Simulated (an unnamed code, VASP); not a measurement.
# PtS2: VASP beside the unnamed code

INCAR

```
PREC = Accurate
ENCUT = 520
EDIFF = 1E-6
ISMEAR = 0
SIGMA = 0.05
LREAL = F
LASPH = T
NELM = 80
ALGO = Normal
ISIF = 2
LWAVE = F
LCHARG = F
LDIPOL = T
IDIPOL = 3
DIPOL = 0.5 0.5 0.396
GGA = PE
IVDW = 12
NBANDS = 31
```

File KPOINTS:

```
Automatic mesh
0
Gamma
  9 9 1
```

POSCAR

```
PtS2
1.0
    3.5415277692      0.0000000000      0.0000000000
   -1.7707638846      3.0670530163      0.0000000000
    0.0000000000      0.0000000000     22.4670602589
S Pt
4 2
Direct
    0.6666666667      0.3333333333      0.2002932270
    0.3333333333      0.6666666667      0.3108341745
    0.5000000000      1.3333333333      0.4817510615
    0.1666666667      1.6666666667      0.5922920091
    0.0000000000      0.0000000000      0.2555637007
   -0.1666666667      1.0000000000      0.5370215353
```

Input for the unnamed code:

```yaml
crystal:
  lattice:
    - [3.5415277692, 0.0, 0.0]
    - [-1.7707638846, 3.0670530163, 0.0]
    - [0.0, 0.0, 22.4670602589]
  atoms:
    - { symbol: S, position: [0.6666666667, 0.3333333333, 0.200293227] }
    - { symbol: Pt, position: [0.0, 0.0, 0.2555637007] }
    - { symbol: S, position: [0.3333333333, 0.6666666667, 0.3108341745] }
    - { symbol: S, position: [0.5, 1.3333333333, 0.4817510615] }
    - { symbol: Pt, position: [-0.1666666667, 1.0, 0.5370215353] }
    - { symbol: S, position: [0.1666666667, 1.6666666667, 0.5922920091] }
basis:
  ecutwfc: 420
kpoints:
  mp_grid: { grid: [9, 9, 1] }
hamiltonian:
  xc: pbe
  pseudopotentials: { kind: paw, paw: { folder: soft_1 } }
  dispersion: d3bj
scf:
  occupations: { method: gaussian, width: 0.05 }
output:
  forces: true
  eigenvalues: true
efield:
  axis: 3
  dipole_correction: true
  ramp_width: 0.04
```

Alike in both runs: task single point; functional PBE; dispersion D3(BJ); k mesh 9 × 9 × 1; occupations gaussian, width 0.05 eV; no spin polarisation.

|  | VASP | unnamed code |
| --- | --- | --- |
| version | VASP 6.6.1 | unnamed code |
| potentials or method | VASP PAW PBE potentials, release 64 (S, Pt) | scalar-relativistic, plane waves, PAW |
| plane-wave cutoff (eV) | 520 | 420 |
| valence electrons in the cell | 44 | 60 |

The unnamed code gave:

| Property | Result |
| --- | --- |
| gap on the k mesh at the Fermi level (eV) | 1.60 |
| least direct gap on the mesh (eV) | 1.68 |
| rms of the force components (eV/Å) | 0.027 |

Task: Which values does VASP return?

Result: gap on the k mesh at the Fermi level (eV): 1.61; least direct gap on the mesh (eV): 1.69; rms of the force components (eV/Å): 0.024.

VASP's potentials hold 44 valence electrons a cell and the unnamed code's 60, so a difference there can come from the potentials and not from the codes.

Spin-orbit coupling is off throughout.

Cost of the runs:

|  | VASP | unnamed code |
| --- | --- | --- |
| wall time | not given | 50 s |
| run on | 1 core | 1 thread |
| processor | AMD EPYC 7R13 (Zen 3) | Arm Neoverse V1 |
| launch command | `mpirun -np 1 vasp_std > vasp.out` | `dft run input.yaml --threads 1 --pin off --max-ram 3072MiB --backend cpu --events-out ev --progress --plain --runs-dir out` |

Each run was timed once on a host shared with other jobs, which can slow it. A time includes anything else that the run computed. The unnamed code was a development build.
